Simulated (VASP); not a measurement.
Input of a VASP 6.6.1 run:

The input INCAR:

```
SYSTEM = NaLi26F27
PREC = Accurate
ENCUT = 520
EDIFF = 1E-6
ISMEAR = -1
SIGMA = 0.01
LREAL = Auto
LASPH = .TRUE.
NELM = 60
ALGO = Normal
ISIF = 2
LWAVE = .FALSE.
LCHARG = .FALSE.
GGA = PE
IBRION = 2
NSW = 60
EDIFFG = -0.03
LUSENCCL = .FALSE.
```

Contents of KPOINTS:

```
regular mesh
0
G
  3 3 3
  0 0 0
```

The input POSCAR:

```
NaLi26F27
1.0
    0.0000000000      6.0420000000      6.0420000000
    6.0420000000      0.0000000000      6.0420000000
    6.0420000000      6.0420000000      0.0000000000
Na Li F
1 26 27
Direct
    0.0000000000      0.0000000000      0.0000000000
    0.0000000000      0.0000000000      0.3333333333
    0.0000000000      0.0000000000      0.6666666667
    0.0000000000      0.3333333333      0.0000000000
    0.0000000000      0.3333333333      0.3333333333
    0.0000000000      0.3333333333      0.6666666667
    0.0000000000      0.6666666667      0.0000000000
    0.0000000000      0.6666666667      0.3333333333
    0.0000000000      0.6666666667      0.6666666667
    0.3333333333      0.0000000000      0.0000000000
    0.3333333333      0.0000000000      0.3333333333
    0.3333333333      0.0000000000      0.6666666667
    0.3333333333      0.3333333333      0.0000000000
    0.3333333333      0.3333333333      0.3333333333
    0.3333333333      0.3333333333      0.6666666667
    0.3333333333      0.6666666667      0.0000000000
    0.3333333333      0.6666666667      0.3333333333
    0.3333333333      0.6666666667      0.6666666667
    0.6666666667      0.0000000000      0.0000000000
    0.6666666667      0.0000000000      0.3333333333
    0.6666666667      0.0000000000      0.6666666667
    0.6666666667      0.3333333333      0.0000000000
    0.6666666667      0.3333333333      0.3333333333
    0.6666666667      0.3333333333      0.6666666667
    0.6666666667      0.6666666667      0.0000000000
    0.6666666667      0.6666666667      0.3333333333
    0.6666666667      0.6666666667      0.6666666667
    0.1666666667      0.1666666667      0.1666666667
    0.1666666667      0.1666666667      0.5000000000
    0.1666666667      0.1666666667      0.8333333333
    0.1666666667      0.5000000000      0.1666666667
    0.1666666667      0.5000000000      0.5000000000
    0.1666666667      0.5000000000      0.8333333333
    0.1666666667      0.8333333333      0.1666666667
    0.1666666667      0.8333333333      0.5000000000
    0.1666666667      0.8333333333      0.8333333333
    0.5000000000      0.1666666667      0.1666666667
    0.5000000000      0.1666666667      0.5000000000
    0.5000000000      0.1666666667      0.8333333333
    0.5000000000      0.5000000000      0.1666666667
    0.5000000000      0.5000000000      0.5000000000
    0.5000000000      0.5000000000      0.8333333333
    0.5000000000      0.8333333333      0.1666666667
    0.5000000000      0.8333333333      0.5000000000
    0.5000000000      0.8333333333      0.8333333333
    0.8333333333      0.1666666667      0.1666666667
    0.8333333333      0.1666666667      0.5000000000
    0.8333333333      0.1666666667      0.8333333333
    0.8333333333      0.5000000000      0.1666666667
    0.8333333333      0.5000000000      0.5000000000
    0.8333333333      0.5000000000      0.8333333333
    0.8333333333      0.8333333333      0.1666666667
    0.8333333333      0.8333333333      0.5000000000
    0.8333333333      0.8333333333      0.8333333333
```

Potentials or basis: VASP PAW PBE potentials, release 64 (Na_pv, Li_sv, F).

Launch:

```console
$ cat potpaw_PBE.64/Na_pv/POTCAR potpaw_PBE.64/Li_sv/POTCAR potpaw_PBE.64/F/POTCAR > POTCAR
$ mpirun -np 1 vasp_std > vasp.out
```

(1) Predict the band gap on the k mesh.

(2) Estimate the energy gained by relaxing.

Results:

(1) 9.04 eV.

(2) 8.4 meV/atom.

Run time: the PBE relaxation behind this (54 atoms in its input) needed 4.5 min of wall time on one NVIDIA H100 GPU, with one MPI rank of Intel Xeon 8481C. The host was shared, so the time is rough.
